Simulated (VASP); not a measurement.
Runs of VASP 6.6.1 on InSb. The structure is that of space group P4/mmm (No. 123), or close to it. The cells are those of the table. 

```csv
cell,gap on the mesh (eV),pressure (GPa)
"a = 3.522, b = 3.522, c = 3.808 Å, 2 atoms",none,(a)
"a = 4.236, b = 4.236, c = 3.808 Å, 2 atoms",none,-7.6
"a = 4.379, b = 4.379, c = 3.808 Å, 2 atoms",none,(b)
"a = 3.379, b = 3.379, c = 3.808 Å, 2 atoms",none,15.4
"a = 3.237, b = 3.237, c = 3.808 Å, 2 atoms",none,28.5
```

Alike in all rows: task single point; level PBEsol; potentials or basis VASP PAW PBE potentials, release 64 (In_d, Sb); no spin polarisation; k mesh 12 × 12 × 12; cutoff (eV) 520; smearing gaussian 0.15 eV.

Problem. Fill in the values left out.

Solution. (a) 6.6; (b) -8.0.

Caveats: the PAW data sets were made with another functional, which shifts forces and pressure a little; spin-orbit coupling is left out, which moves the levels of the heavy elements; the cell stands under pressure (at least some runs); the cell stands under tension (at least some runs).

A k mesh can miss the band edges, and the runs leave out spin-orbit coupling on In, Sb.

A gap of «none» marks levels without a gap at the run's occupations.

Time and hardware: 5 timed runs behind this (PBEsol single point; inputs of 2 atoms) needed 25 to 60 s of wall time each (median 40 s), on one MPI rank of Intel Xeon 6975P-C (Granite Rapids). Launch command: `mpirun -np 1 vasp_std > vasp.out`. The hosts were shared with other jobs, which can slow a run.
